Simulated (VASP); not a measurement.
# Cr (Pm-3m) in VASP: a series of runs

Runs on Cr. Level: PBE. Tasks: single point.

Everything below comes from runs of VASP 6.6.1. Logs are shortened: lines on timing, memory, paths and dates and some standing lists are left out, and cuts for length are marked.

## 1. The cell of the first run

It takes space group Pm-3m (No. 221, cubic). The conventional cell has a = 2.324 Å, b = 2.324 Å, c = 2.324 Å, α = 90.00°, β = 90.00°, γ = 90.00°. Cr (site symmetry m-3m) has 6 Cr at 2.32 Å within 3.1 Å.

## 2. Single point, PBE

INCAR reads:

```
PREC = Accurate
ENCUT = 500
EDIFF = 1E-6
ISMEAR = -1
SIGMA = 0.06122561905347299
LREAL = False
LASPH = True
NELM = 120
ALGO = Normal
ISIF = 2
LWAVE = False
LCHARG = True
GGA = PE
LELF = True
LVHAR = True
NBANDS = 12
GGA_COMPAT = False
```

KPOINTS reads:

```
regular mesh
0
Gamma
  16 16 16
```

POSCAR reads:

```
Cr
1.0
    2.3235300254      0.0000000000      0.0000000000
    0.0000000000      2.3235300254      0.0000000000
    0.0000000000      0.0000000000      2.3235300254
Cr
1
Direct
    0.0000000000      0.0000000000      0.0000000000
```

Potentials or basis: VASP PAW PBE potentials, release 64 (Cr_pv).

On the command line:

```
cat potpaw_PBE.64/Cr_pv/POTCAR > POTCAR
mpirun -np 1 vasp_std > vasp.out
```

OUTCAR:

```text
PREC = Accurate
   ENCUT = 500
   EDIFF = 1E-6
   ISMEAR = -1
   LREAL = False
   LASPH = True
   NELM = 120
   ISIF = 2
   GGA = PE

 ion  position               nearest neighbor table
   1  0.000  0.000  0.000-

  LATTYP: Found a simple cubic cell.
 ALAT       =     2.3235300254

  Lattice vectors:

 A1 = (   2.3235300254,   0.0000000000,   0.0000000000)
 A2 = (   0.0000000000,   2.3235300254,   0.0000000000)
 A3 = (   0.0000000000,   0.0000000000,   2.3235300254)

Analysis of symmetry for initial positions (statically):
=====================================================================
 Subroutine PRICEL returns:
 Original cell was already a primitive cell.

 Routine SETGRP: Setting up the symmetry group for a
 simple cubic supercell.

 Subroutine GETGRP returns: Found 48 space group operations
[... 9 lines left out ...]

 Routine SETGRP: Setting up the symmetry group for a
 simple cubic supercell.

 Subroutine GETGRP returns: Found 48 space group operations
[... 11 lines left out ...]
                                     Primitive cell

  volume of cell :      12.5443

  direct lattice vectors                    reciprocal lattice vectors
     2.323530025  0.000000000  0.000000000     0.430379633  0.000000000  0.000000000
     0.000000000  2.323530025  0.000000000     0.000000000  0.430379633  0.000000000
     0.000000000  0.000000000  2.323530025     0.000000000  0.000000000  0.430379633

  length of vectors
     2.323530025  2.323530025  2.323530025     0.430379633  0.430379633  0.430379633

  position of ions in fractional coordinates (direct lattice)
     0.000000000  0.000000000  0.000000000

  ion indices of the primitive-cell ions
   primitive index   ion index
                 1           1

----------------------------------------------------------------------------------------

 KPOINTS: regular mesh

Automatic generation of k-mesh.
 Grid dimensions read from file:
 generate k-points for:   16   16   16

 Generating k-lattice:

  Cartesian coordinates                     Fractional coordinates (reciprocal lattice)
     0.026898727  0.000000000  0.000000000     0.062500000  0.000000000  0.000000000
     0.000000000  0.026898727  0.000000000     0.000000000  0.062500000  0.000000000
     0.000000000  0.000000000  0.026898727     0.000000000  0.000000000  0.062500000

  Length of vectors
     0.026898727  0.026898727  0.026898727

  Shift w.r.t. Gamma in fractional coordinates (k-lattice)
     0.000000000  0.000000000  0.000000000

 Subroutine IBZKPT returns following result:
 ===========================================

 Found    165 irreducible k-points:

 Following reciprocal coordinates:
            Coordinates               Weight
  0.000000  0.000000  0.000000      1.000000
  0.062500  0.000000  0.000000      6.000000
  0.125000  0.000000  0.000000      6.000000
  0.187500  0.000000  0.000000      6.000000
  0.250000  0.000000  0.000000      6.000000
  0.312500  0.000000  0.000000      6.000000
[... 16 lines left out ...]
  0.437500  0.125000  0.000000     24.000000
  0.500000  0.125000  0.000000     12.000000
 [... further k-points ...]
   k-points           NKPTS =    165   k-points in BZ     NKDIM =    165   number of bands    NBANDS=     12
   number of dos      NEDOS =    301   number of ions     NIONS =      1
   total plane-waves  NPLWV =   5832
   dimension x,y,z NGX =    18 NGY =   18 NGZ =   18
   dimension x,y,z NGXF=    36 NGYF=   36 NGZF=   36
   ions per type =               1
   NGX,Y,Z   is equivalent  to a cutoff of  12.88, 12.88, 12.88 a.u.
   NGXF,Y,Z  is equivalent  to a cutoff of  25.76, 25.76, 25.76 a.u.
 SYSTEM =  unknown system
   PREC   = accura    normal or accurate (medium, high low for compatibility)
   ISTART =      0    job   : 0-new  1-cont  2-samecut
   ICHARG =      2    charge: 1-file 2-atom 10-const
   ISPIN  =      1    spin polarized calculation?
   LNONCOLLINEAR =      F non collinear calculations
   LSORBIT =      F    spin-orbit coupling
   LASPH  =      T    aspherical Exc in radial PAW
   ENCUT  =  500.0 eV  36.75 Ry    6.06 a.u.   4.24  4.24  4.24*2*pi/ulx,y,z
   NELM   =    120;   NELMIN=  2; NELMDL= -5     # of ELM steps
   EDIFF  = 0.1E-05   stopping-criterion for ELM
   LREAL  =      F    real-space projection
   EDIFFG = 0.1E-04   stopping-criterion for IOM
   NSW    =      0    number of steps for IOM
   IBRION =     -1    ionic relax: 0-MD 1-quasi-New 2-CG
   NFREE  =      0    steps in history (QN), initial steepest desc. (CG)
   ISIF   =      2    stress and relaxation
   ISYM   =      2    0-nonsym 1-usesym 2-fastsym
   POTIM  = 0.5000    time-step for ionic-motion
   TEBEG  =    0.0;   TEEND  =   0.0 temperature during run
   PSTRESS=    0.0 pullay stress
   NELECT =      12.0000    total number of electrons
   NUPDOWN=      -1.0000    fix difference up-down
   EMIN   =  10.00;   EMAX   =-10.00  energy-range for DOS
   EFERMI =   0.00;   METHOD = LEGACY
   ISMEAR =    -1;   SIGMA  =   0.06  broadening in eV -4-tet -1-fermi 0-gaus
   EFERMI_NEDOS =   21; number of points for ismear=-14 and -15
   IALGO  =     38    algorithm
   IMIX   =      4    mixing-type and parameters
     AMIX     =   0.40;   BMIX     =  1.00
     AMIX_MAG =   1.60;   BMIX_MAG =  1.00
  volume/ion in A,a.u.               =      12.54        84.65
  Fermi-wavevector in a.u.,A,eV,Ry     =   1.613072  3.048263 35.402356  2.602000
  Thomas-Fermi vector in A             =   2.708200
   LORBIT       =      0    0 simple, 1 ext, 2 COOP (PROOUT), +10 PAW based schemes
   GGA     = PE    functional components
   LHFCALC =     F    Hartree Fock is set to
   AEXX    =    0.0000 exact exchange contribution
   IVDW    =     0    specifies the selected vdW correction
   LEPSILON=     F    determine dielectric tensor
   LRPA    =     F    only Hartree local field effects (RPA)
 non-spin polarized calculation
  energy-cutoff  :      500.00
  volume of cell :       12.54
 maximum number of plane-waves:       328
 NGX is ok and might be reduce to    18
   NGX =  9   NGY =  9   NGZ =  9

 number of electron      11.9999993 magnetization

 Free energy of the ion-electron system (eV)
  ---------------------------------------------------
  ext. energy  EPLUGINS =         0.00000000
  ---------------------------------------------------
  free energy    TOTEN  =        -8.50589692 eV

  energy without entropy =       -8.48962643  energy(sigma->0) =       -8.49776168

 E-fermi :   9.9097     XC(G=0): -13.0687

 val. band max:        9.8871436764   @ k =   0.5000   0.3125   0.1875
 cond. band min:       9.9280760999   @ k =   0.4375   0.1250   0.1250
 fundamental gap:      0.0409324235
 Fermi energy:         9.9096792862

 k-point     1 :       0.0000    0.0000    0.0000
  band No.  band energies     occupation
      1     -32.5749      2.00000
      2     -32.5749      2.00000
      3     -32.5749      2.00000
      4       2.5041      2.00000
      5       6.6697      2.00000
      6       6.6697      2.00000
      7      12.4558      0.00000
      8      12.4558      0.00000
      9      12.4558      0.00000
     10      17.4628      0.00000
     11      29.7824      0.00000
     12      29.7824      0.00000

 k-point     2 :       0.0625    0.0000    0.0000
  band No.  band energies     occupation
      1     -32.6186      2.00000
      2     -32.5713      2.00000
      3     -32.5713      2.00000
      4       2.6314      2.00000
      5       6.6974      2.00000
      6       6.7631      2.00000
      7      12.3665      0.00000
      8      12.3666      0.00000
      9      12.4626      0.00000
     10      17.4627      0.00000
     11      28.6111      0.00000
     12      29.9760      0.00000

 k-point     3 :       0.1250    0.0000    0.0000
  band No.  band energies     occupation
      1     -32.7414      2.00000
      2     -32.5608      2.00000
      3     -32.5608      2.00000
      4       3.0006      2.00000
      5       6.7772      2.00000
      6       7.0350      2.00000
      7      12.1195      0.00000
      8      12.1195      0.00000
      9      12.4821      0.00000
     10      17.4625      0.00000
     11      26.4108      0.00000
     12      30.5372      0.00000

 k-point     4 :       0.1875    0.0000    0.0000
  band No.  band energies     occupation
      1     -32.9230      2.00000
      2     -32.5451      2.00000
      3     -32.5451      2.00000
      4       3.5762      2.00000
      5       6.8989      2.00000
      6       7.4575      2.00000
      7      11.7670      0.00000
      8      11.7670      0.00000
      9      12.5113      0.00000
     10      17.4623      0.00000
     11      24.1217      0.00000
     12      31.4162      0.00000

 k-point     5 :       0.2500    0.0000    0.0000
  band No.  band energies     occupation
      1     -33.1334      2.00000
      2     -32.5263      2.00000
      3     -32.5263      2.00000
      4       4.3046      2.00000
      5       7.0462      2.00000
      6       7.9766      2.00000
      7      11.3745      0.00000
      8      11.3745      0.00000
      9      12.5460      0.00000
     10      17.4619      0.00000
     11      21.9931      0.00000
     12      32.5515      0.00000
[... 228 lines left out ...]
      1     -33.3197      2.00000
      2     -32.6665      2.00000
      3     -32.4940      2.00000
      4       5.4729      2.00000
      5       7.4743      2.00000
      6       8.5316      2.00000
      7      10.9546      0.00000
      8      11.0543      0.00000
      9      12.2846      0.00000
     10      17.4613      0.00000
     11      20.5048      0.00000
     12      29.0685      0.00000

 k-point    22 :       0.3750    0.1250    0.0000
  band No.  band energies     occupation
      1     -33.4909      2.00000
      2     -32.6491      2.00000
      3     -32.4783      2.00000
      4       6.2284      2.00000
      5       7.6173      2.00000
      6       8.5814      2.00000
      7      10.7607      0.00000
      8      11.1597      0.00000
      9      12.3205      0.00000
     10      17.4588      0.00000
     11      18.9146      0.00000
     12      29.6867      0.00000

 k-point    23 :       0.4375    0.1250    0.0000
  band No.  band energies     occupation
      1     -33.6038      2.00000
      2     -32.6373      2.00000
      3     -32.4677      2.00000
      4       6.8821      2.00000
      5       7.7450      2.00000
      6       8.3294      2.00000
      7      10.5708      0.00004
      8      11.5430      0.00000
      9      12.3447      0.00000
     10      17.4440      0.00000
     11      17.8105      0.00000
     12      30.0600      0.00000

 k-point    24 :       0.5000    0.1250    0.0000
  band No.  band energies     occupation
      1     -33.6434      2.00000
      2     -32.6332      2.00000
      3     -32.4640      2.00000
      4       7.1933      2.00000
      5       7.8991      2.00000
      6       8.0349      2.00000
      7      10.5052      0.00012
      8      11.7353      0.00000
      9      12.3532      0.00000
     10      17.3218      0.00000
     11      17.5119      0.00000
     12      30.1720      0.00000

 [... further k-points ...]

------------------------ aborting loop because EDIFF is reached ----------------------------------------

  FORCE on cell =-STRESS in cart. coord.  units (eV):
  Direction    XX          YY          ZZ          XY          YZ          ZX
  --------------------------------------------------------------------------------------
  -------------------------------------------------------------------------------------
  Total        0.3241620      0.3241620      0.3241620     -0.0000000     -0.0000000     -0.0000000
  in kB       41.4026188     41.4026188     41.4026188     -0.0000000     -0.0000000     -0.0000000
  external PRESSURE =      41.4026188 kB  Pullay stress =       0.0000000 kB

 VOLUME and BASIS-vectors are now :
 -----------------------------------------------------------------------------
  energy-cutoff  :      500.00
  volume of cell :       12.54
      direct lattice vectors                 reciprocal lattice vectors
     2.323530025  0.000000000  0.000000000     0.430379633  0.000000000  0.000000000
     0.000000000  2.323530025  0.000000000     0.000000000  0.430379633  0.000000000
     0.000000000  0.000000000  2.323530025     0.000000000  0.000000000  0.430379633

 POSITION                                       TOTAL-FORCE (eV/Angst)
 -----------------------------------------------------------------------------------
      0.00000      0.00000      0.00000         0.000000      0.000000      0.000000
 -----------------------------------------------------------------------------------
    total drift:                               -0.000000      0.000000      0.000000

  FREE ENERGIE OF THE ION-ELECTRON SYSTEM (eV)
  ---------------------------------------------------
  free  energy   TOTEN  =        -8.5058969191 eV

  energy  without entropy=       -8.4896264311  energy(sigma->0) =       -8.49776168
```

Run time: 30 s. Hardware: 1 thread of Intel Xeon 8259CL, shared host; peak memory 0.13 GiB.

What came out:

| Quantity | Value |
| --- | --- |
| Free energy | -8.5059 eV |
| Pressure | 4.1 GPa |
| Band gap on the k mesh | zero (band 6 reaches 11.01 eV, above the bottom of band 7 at 9.22 eV) |

Caveat: the run has no spin polarisation. Spin polarisation is off, so any magnetic state and its effect on volume and gap are missing.

## 3. Single point, PBE

This run uses another cell than the first one, of 12.80 Å³/atom, 1.020 times its volume.

INCAR reads:

```
SYSTEM = Cr
PREC = Accurate
ENCUT = 500
EDIFF = 1E-6
ISMEAR = -1
SIGMA = 0.06122561905347299
LREAL = .FALSE.
LASPH = .TRUE.
NELM = 120
ALGO = Normal
ISIF = 2
LWAVE = .FALSE.
LCHARG = .TRUE.
GGA = PE
LELF = .TRUE.
LVHAR = .TRUE.
NBANDS = 12
GGA_COMPAT = .FALSE.
```

KPOINTS reads:

```
regular mesh
0
G
  16 16 16
  0 0 0
```

POSCAR reads:

```
Cr
1.0
    2.3392300289      0.0000000000      0.0000000000
    0.0000000000      2.3392300289      0.0000000000
    0.0000000000      0.0000000000      2.3392300289
Cr
1
Direct
    0.0000000000      0.0000000000      0.0000000000
```

Potentials or basis: VASP PAW PBE potentials, release 64 (Cr_pv).

On the command line:

```
cat potpaw_PBE.64/Cr_pv/POTCAR > POTCAR
mpirun -np 1 vasp_std > vasp.out
```

Run time: 26 s. Hardware: 1 thread of Intel Xeon 8259CL, shared host; peak memory 0.13 GiB.

It converged, with:

```
Free energy            : -8.5095 eV
Pressure               : 0.1 GPa
Band gap on the k mesh : zero (band 6 reaches 10.71 eV, above the bottom of band 7 at 8.98 eV)
```

Levels at points of the mesh, in eV from the Fermi level:
```tsv
k point	band 3	band 4	band 5	band 6	band 7	band 8	band 9	band 10
(0.00, 0.00, 0.00)	-42.51	-7.33	-3.16	-3.16	2.48	2.48	2.48	7.53
(0.50, 0.00, 0.00)	-42.42	-3.08	-2.40	-0.67	0.52	0.52	2.65	7.26
(0.50, 0.50, 0.00)	-42.34	-4.52	-1.67	0.95	0.95	3.74	6.20	6.20
(0.50, 0.50, 0.50)	-43.25	-2.90	-2.90	-2.90	3.84	3.84	7.53	11.17
```

Caveat: the run has no spin polarisation. Spin polarisation is off, so any magnetic state and its effect on volume and gap are missing.
